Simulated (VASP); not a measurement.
## Cu12Si: single point with PBE+D3(BJ)

The system is Cu12Si, a slab with vacuum.

```
Cu Si
1.0
     5.03783    0.00000    0.00000
    -2.51891    4.36289    0.00000
     0.00000    0.00000   21.22107
Cu Si
12 1
Direct
  0.33333 0.16667 0.18849
  0.33333 0.66667 0.18849
  0.83333 0.16667 0.18849
  0.83333 0.66667 0.18849
  0.16667 0.33333 0.28559
  0.16667 0.83333 0.28559
  0.66667 0.33333 0.28559
  0.66667 0.83333 0.28559
  0.00000 0.00000 0.38269
  0.00000 0.50000 0.38269
  0.50000 0.00000 0.38269
  0.50000 0.50000 0.38269
  0.00000 0.00000 0.52877
```

| Property | Result |
| --- | --- |
| Program | VASP 6.6.1 |
| Task | single point |
| Functional | PBE |
| Dispersion | D3(BJ) |
| Potentials or basis | VASP PAW PBE potentials, release 64 (Cu, Si) |
| Cutoff | 520 eV |
| k mesh | 6 × 6 × 1 |
| Occupations | gaussian, width 0.1 eV |
| Spin | no spin polarisation |

```
Largest force              : 1.941 eV/Å
Band gap on the k mesh     : zero (bands 68 and 69 overlap by 0.13 eV)
Dispersion energy per atom : -0.398 eV
```

Forces in eV/Å, atoms in the order of the input:
```
Cu  -0.021 -0.012 -0.103
Cu   0.000  0.000 -0.100
Cu   0.021 -0.012 -0.103
Cu   0.000  0.024 -0.103
Cu   0.000  0.019  0.028
Cu   0.016 -0.009  0.028
Cu   0.000  0.000  0.028
Cu  -0.016 -0.009  0.028
Cu   0.000  0.000  0.988
Cu   0.001  0.001  0.416
Cu   0.000 -0.001  0.416
Cu  -0.001  0.001  0.416
Si   0.000  0.000 -1.941
```

Levels at points of the mesh, in eV from the Fermi level:
```tsv
k point	band 65	band 66	band 67	band 68	band 69	band 70
(0.00, 0.00, 0.00)	-0.51	0.00	0.00	0.05	0.79	0.79
(0.50, 0.00, 0.00)	-1.51	-0.47	-0.21	0.04	0.06	0.55
```

Wall time 11 min on 1 thread of AMD EPYC 9755 128-Core Processor, with other jobs on the host, peak memory 0.59 GiB.
